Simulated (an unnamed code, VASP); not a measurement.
InGaAs2 in VASP and in the unnamed code

POSCAR

```
InGaAs2
1.0
    0.0000000000     -2.9643263600     -2.9643263600
   -2.9643263600      0.0000000000     -2.9643263600
    2.9643263600      2.9643263600     -5.9286527100
In Ga As
1 1 2
Direct
    0.5000000000      0.5000000000      0.5000000000
    0.0000000000      0.0000000000      0.0000000000
    0.8750000000      0.8750000000      0.3750000000
    0.3750000000      0.3750000000      0.8750000000
```

INCAR.step1

```
SYSTEM = InGaAs2
ALGO = Normal
EDIFF = 1E-5
ENCUT = 550
GGA = PE
GGA_COMPAT = .FALSE.
ISMEAR = 0
LASPH = .TRUE.
LCHARG = .FALSE.
LREAL = .FALSE.
LWAVE = .TRUE.
NBANDS = 26
NELM = 120
PREC = Accurate
SIGMA = 0.1
```

The input INCAR.step2:

```
SYSTEM = InGaAs2
ALGO = Normal
EDIFF = 1E-6
ENCUT = 550
GGA_COMPAT = .FALSE.
ISIF = 2
ISMEAR = 0
ISTART = 1
LASPH = .TRUE.
LCHARG = .FALSE.
LMIXTAU = .TRUE.
LREAL = .FALSE.
LWAVE = .FALSE.
METAGGA = R2SCAN
NBANDS = 26
NELM = 120
PREC = Accurate
SIGMA = 0.1
```

Contents of KPOINTS:

```
k-points
0
G
  6 6 6
  0 0 0
```

Input for the unnamed code:

```yaml
crystal:
  lattice:
    - [0.0, -2.96432636, -2.96432636]
    - [-2.96432636, 0.0, -2.96432636]
    - [2.96432636, 2.96432636, -5.92865271]
  atoms:
    - { symbol: In, position: [0.5, 0.5, 0.5] }
    - { symbol: Ga, position: [0.0, 0.0, 0.0] }
    - { symbol: As, position: [0.875, 0.875, 0.375] }
    - { symbol: As, position: [0.375, 0.375, 0.875] }
basis:
  ecutwfc: 500
kpoints:
  mp_grid: { grid: [6, 6, 6] }
hamiltonian:
  xc: r2scan
  pseudopotentials: { kind: paw }
scf:
  occupations: { method: gaussian, width: 0.1 }
output:
  forces: true
  stress: true
  eigenvalues: true
```

Alike in both runs: task single point; functional r2SCAN; k mesh 6 × 6 × 6; occupations gaussian, width 0.1 eV; no spin polarisation.

```csv
,VASP,unnamed code
version,VASP 6.6.1,unnamed code
potentials or method,"VASP PAW PBE potentials, release 64 (In_d, Ga_d, As), cutoff 550 eV","scalar-relativistic, plane waves, PAW"
valence electrons in the cell,36,56
```

VASP gave:

| Item | Value |
| --- | --- |
| gap on the k mesh at the Fermi level (eV) | 0.08 |
| least direct gap on the mesh (eV) | 0.08 |
| pressure (GPa) | -0.4 |
| traceless stress, the component that is largest in VASP (GPa) | -0.06 |
| rms of the force components (eV/Å) | 0.474 |

Which values does the unnamed code return?

gap on the k mesh at the Fermi level (eV): 0.09; least direct gap on the mesh (eV): 0.09; pressure (GPa): -0.4; traceless stress, the component that is largest in VASP (GPa): -0.06; rms of the force components (eV/Å): 0.475.

VASP's potentials were made for PBE, not for r2SCAN. Atom by atom the forces differ by 0.003 eV/Å (rms over components). With one functional, cell and mesh, what is left measures potentials, basis and numerics. VASP's potentials hold 36 valence electrons a cell and the unnamed code's 56, so a difference there can come from the potentials and not from the codes.

Run times:

|  | VASP | unnamed code |
| --- | --- | --- |
| wall time | not given | 3.4 s |
| run on | 1 core | 4 threads |
| processor | Intel Xeon 8259CL | Intel Xeon 6975P-C (Granite Rapids) |
| launch command | `mpirun -np 1 vasp_std > vasp.out` | `dft run input.yaml --threads 4 --pin off --max-ram 6144MiB --backend cpu --events-out ev --progress --plain --runs-dir out` |

Each time is that of a single run on a host shared with other jobs, which can slow it. A time includes anything else that the run computed. The unnamed code was a development build. These times show the scale of the cost.
